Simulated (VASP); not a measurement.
# SiC in VASP: single point with PBE+D3(BJ)

Aim: the single point of SiC with PBE+D3(BJ).

Everything below comes from runs of VASP 6.6.1. Logs are shortened: lines on timing, memory, paths and dates and some standing lists are left out, and cuts for length are marked.

### 1 The cell of the first run

The cell holds a sheet with vacuum, 2 atoms: a = 3.091 Å, b = 3.091 Å, c = 23.800 Å, α = 90.00°, β = 90.00°, γ = 120.00°.

### 2 Single point, PBE+D3(BJ)

INCAR reads:

```
SYSTEM = SiC
  PREC = Accurate
  ENCUT = 520
  EDIFF = 1E-6
  ISMEAR = 0
  SIGMA = 0.03
  LREAL = .False.
  LASPH = .True.
  NELM = 120
  ALGO = Normal
  ISIF = 2
  LWAVE = .False.
  LCHARG = .True.
  LDIPOL = .True.
  IDIPOL = 3
  DIPOL = 0.5 0.5 0.294
  GGA = PE
  IVDW = 12
  LELF = .True.
  LVHAR = .True.
  LVACPOTAV = .True.
  NBANDS = 11
  GGA_COMPAT = .False.
  NELMDL = -8
```

KPOINTS reads:

```
regular mesh
0
Gamma
  12 12 1
  0 0 0
```

POSCAR reads:

```
SiC
1.0
    3.0912746483      0.0000000000      0.0000000000
   -1.5456373242      2.6771223755      0.0000000000
    0.0000000000      0.0000000000     23.8000000000
Si C
1 1
Direct
    0.3333333333      0.6666666667      0.2941176471
    0.6666666667      0.3333333333      0.2941176471
```

Potentials or basis: VASP PAW PBE potentials, release 64 (Si, C).

Started as:

```console
cat potpaw_PBE.64/Si/POTCAR potpaw_PBE.64/C/POTCAR > POTCAR
mpirun -np 1 vasp_std > vasp.out
```

OUTCAR:

```text
SYSTEM = SiC
   PREC = Accurate
   ENCUT = 520
   EDIFF = 1E-6
   ISMEAR = 0
   LREAL = .False.
   LASPH = .True.
   NELM = 120
   ISIF = 2
   GGA = PE
   IVDW = 12
   NELMDL = -8
 IVDW          = 12

 ion  position               nearest neighbor table
   1  0.333  0.667  0.294-   2 1.78   2 1.78   2 1.78
   2  0.667  0.333  0.294-   1 1.78   1 1.78   1 1.78

  LATTYP: Found a hexagonal cell.
 ALAT       =     3.0912746483
 C/A-ratio  =     7.6990894397

  Lattice vectors:

 A1 = (   3.0912746483,   0.0000000000,   0.0000000000)
 A2 = (  -1.5456373242,   2.6771223755,   0.0000000000)
 A3 = (   0.0000000000,   0.0000000000,  23.8000000000)

Analysis of symmetry for initial positions (statically):
=====================================================================
 Subroutine PRICEL returns:
 Original cell was already a primitive cell.

 Routine SETGRP: Setting up the symmetry group for a
 hexagonal supercell.

 Subroutine GETGRP returns: Found 12 space group operations
 (whereof  6 operations were pure point group operations)
 out of a pool of 24 trial point group operations.

The static configuration has the point symmetry C_3v.
 The point group associated with its full space group is D_3h.

Analysis of symmetry for dynamics (positions and initial velocities):
=====================================================================
 Subroutine PRICEL returns:
 Original cell was already a primitive cell.

 Routine SETGRP: Setting up the symmetry group for a
 hexagonal supercell.

 Subroutine GETGRP returns: Found 12 space group operations
 (whereof  6 operations were pure point group operations)
 out of a pool of 24 trial point group operations.

The dynamic configuration has the point symmetry C_3v.
 The point group associated with its full space group is D_3h.

 Subroutine INISYM returns: Found 12 space group operations
 (whereof  6 operations are pure point group operations),
 and found     1 'primitive' translations

----------------------------------------------------------------------------------------

                                     Primitive cell

  volume of cell :     196.9621

  direct lattice vectors                    reciprocal lattice vectors
     3.091274648  0.000000000  0.000000000     0.323491153  0.186767704  0.000000000
    -1.545637324  2.677122376  0.000000000     0.000000000  0.373535408  0.000000000
     0.000000000  0.000000000 23.800000000     0.000000000  0.000000000  0.042016807

  length of vectors
     3.091274648  3.091274648 23.800000000     0.373535408  0.373535408  0.042016807
[... 89 lines left out ...]
   EFERMI =   0.00;   METHOD = LEGACY
   ISMEAR =     0;   SIGMA  =   0.03  broadening in eV -4-tet -1-fermi 0-gaus
   EFERMI_NEDOS =   21; number of points for ismear=-14 and -15
   IALGO  =     38    algorithm
   IMIX   =      4    mixing-type and parameters
     AMIX     =   0.40;   BMIX     =  1.00
     AMIX_MAG =   1.60;   BMIX_MAG =  1.00
  volume/ion in A,a.u.               =      98.48       664.58
  Fermi-wavevector in a.u.,A,eV,Ry     =   0.562744  1.063431  4.308698  0.316680
  Thomas-Fermi vector in A             =   1.599592
   LORBIT       =      0    0 simple, 1 ext, 2 COOP (PROOUT), +10 PAW based schemes
   GGA     = PE    functional components
   LHFCALC =     F    Hartree Fock is set to
   AEXX    =    0.0000 exact exchange contribution
   IVDW    =    12    specifies the selected vdW correction
   LEPSILON=     F    determine dielectric tensor
   LRPA    =     F    only Hartree local field effects (RPA)
 non-spin polarized calculation
 Gauss-broadening in eV      SIGMA  =   0.03
  energy-cutoff  :      520.00
  volume of cell :      196.96
 maximum number of plane-waves:      5328
 NGX is ok and might be reduce to    24

 dipolmoment           0.000000      0.000000     -0.000001 electrons x Angstroem

 number of electron       8.0000000 magnetization

 dipolmoment           0.000000      0.000000      0.000005 electrons x Angstroem

 Free energy of the ion-electron system (eV)
  ---------------------------------------------------
  ext. energy  EPLUGINS =         0.00000000
  ---------------------------------------------------
  free energy    TOTEN  =       -14.05343571 eV

  energy without entropy =      -14.05343571  energy(sigma->0) =      -14.05343571

 E-fermi :  -3.4864     XC(G=0):  -1.8459

 val. band max:       -3.6385206680   @ k =   0.3333   0.3333   0.0000
 cond. band min:      -1.0922844396   @ k =   0.5000   0.0000   0.0000
 fundamental gap:      2.5462362284
 Fermi energy:        -3.4864494005

 k-point     1 :       0.0000    0.0000    0.0000
  band No.  band energies     occupation
      1     -17.3400      2.00000
      2      -7.4156      2.00000
      3      -4.9647      2.00000
      4      -4.9647      2.00000
      5      -0.5668      0.00000
      6       1.0755      0.00000
      7       1.3910      0.00000
      8       1.9615      0.00000
      9       2.0069      0.00000
     10       3.0124      0.00000
     11       3.4213      0.00000
[... 239 lines left out ...]
 k-point    19 :       0.3333    0.3333    0.0000
  band No.  band energies     occupation
      1     -13.7876      2.00000
      2     -10.8962      2.00000
      3      -9.3005      2.00000
      4      -3.6385      2.00000
      5      -1.0727      0.00000
      6       3.2774      0.00000
      7       3.6161      0.00000
      8       5.1868      0.00000
      9       6.9078      0.00000
     10       7.8144      0.00000
     11       7.9344      0.00000

------------------------ aborting loop because EDIFF is reached ----------------------------------------

 Edisp (eV)   -0.24411

 E8    (eV) :    -0.0968

  FORCE on cell =-STRESS in cart. coord.  units (eV):
  Direction    XX          YY          ZZ          XY          YZ          ZX
  --------------------------------------------------------------------------------------
  -------------------------------------------------------------------------------------
  Total      -0.01837    -0.01837    -0.00612     0.00000    -0.00000     0.00000
  in kB      -0.14942    -0.14942    -0.04976     0.00000    -0.00000     0.00000
  external pressure =       -0.12 kB  Pullay stress =        0.00 kB

 VOLUME and BASIS-vectors are now :
 -----------------------------------------------------------------------------
  energy-cutoff  :      520.00
  volume of cell :      196.96
      direct lattice vectors                 reciprocal lattice vectors
     3.091274648  0.000000000  0.000000000     0.323491153  0.186767704  0.000000000
    -1.545637324  2.677122376  0.000000000     0.000000000  0.373535408  0.000000000
     0.000000000  0.000000000 23.800000000     0.000000000  0.000000000  0.042016807

 POSITION                                       TOTAL-FORCE (eV/Angst)
 -----------------------------------------------------------------------------------
     -0.00000      1.78475      7.00000        -0.000000      0.000000      0.000000
      1.54564      0.89237      7.00000         0.000000     -0.000000      0.000000
 -----------------------------------------------------------------------------------
    total drift:                                0.000000     -0.000000      0.000047

  FREE ENERGIE OF THE ION-ELECTRON SYSTEM (eV)
  ---------------------------------------------------
  free  energy   TOTEN  =       -14.2975492483 eV

  energy  without entropy=      -14.2975492483  energy(sigma->0) =      -14.29754925

 vacuum level on the upper side and lower side of the slab         1.389         1.389
```

OSZICAR:

```text
N       E                     dE             d eps       ncg     rms          rms(c)
DAV:   1     0.506445980464E+02    0.50645E+02   -0.25359E+03   418   0.472E+02
DAV:   2    -0.893452836745E+01   -0.59579E+02   -0.53054E+02   615   0.955E+01
DAV:   3    -0.167577714185E+02   -0.78232E+01   -0.78050E+01   624   0.422E+01
[... 16 lines left out ...]
DAV:  20    -0.140533866987E+02   -0.49066E-04   -0.47519E-06   576   0.772E-03    0.618E-03
DAV:  21    -0.140534256132E+02   -0.38914E-04   -0.32381E-06   526   0.687E-03    0.553E-03
DAV:  22    -0.140534326066E+02   -0.69934E-05   -0.38918E-07   542   0.270E-03    0.295E-03
DAV:  23    -0.140534352671E+02   -0.26605E-05   -0.21742E-07   534   0.205E-03    0.145E-03
DAV:  24    -0.140534357137E+02   -0.44656E-06   -0.13427E-08   563   0.552E-04
   1 F= -.14297549E+02 E0= -.14297549E+02  d E =-.162905E-14
```

stdout:

```text
POSCAR found type information on POSCAR SiC
 POSCAR found :  2 types and       2 ions
 scaLAPACK will be used
 LDA part: xc-table for (Slater+PW92), standard interpolation
 POSCAR, INCAR and KPOINTS ok, starting setup
 FFT: planning ... GRIDC
 FFT: planning ... GRID_SOFT
 FFT: planning ... GRID
 WAVECAR not read
 entering main loop
 -----------------------------------------------------------------------------
|                                                                             |
|           W    W    AA    RRRRR   N    N  II  N    N   GGGG   !!!           |
|           W    W   A  A   R    R  NN   N  II  NN   N  G    G  !!!           |
|           W    W  A    A  R    R  N N  N  II  N N  N  G       !!!           |
|           W WW W  AAAAAA  RRRRR   N  N N  II  N  N N  G  GGG   !            |
|           WW  WW  A    A  R   R   N   NN  II  N   NN  G    G                |
|           W    W  A    A  R    R  N    N  II  N    N   GGGG   !!!           |
|                                                                             |
|     Did not find any points to average over, which means that no vacuum     |
|     field-free region was found. Please increase the size of  your cell     |
|     in the dimension of the dipole correction to obtain accurate            |
|     workfunction values.                                                    |
|                                                                             |
 -----------------------------------------------------------------------------
```

It took 66 s on 1 thread of AMD EPYC 7R43 (Zen 3), shared host; peak memory 0.28 GiB.

Results:

```
Free energy                : -14.2975 eV
Band gap on the k mesh     : 2.55 eV (least direct gap 2.57 eV)
Dispersion energy per atom : -0.122 eV
```
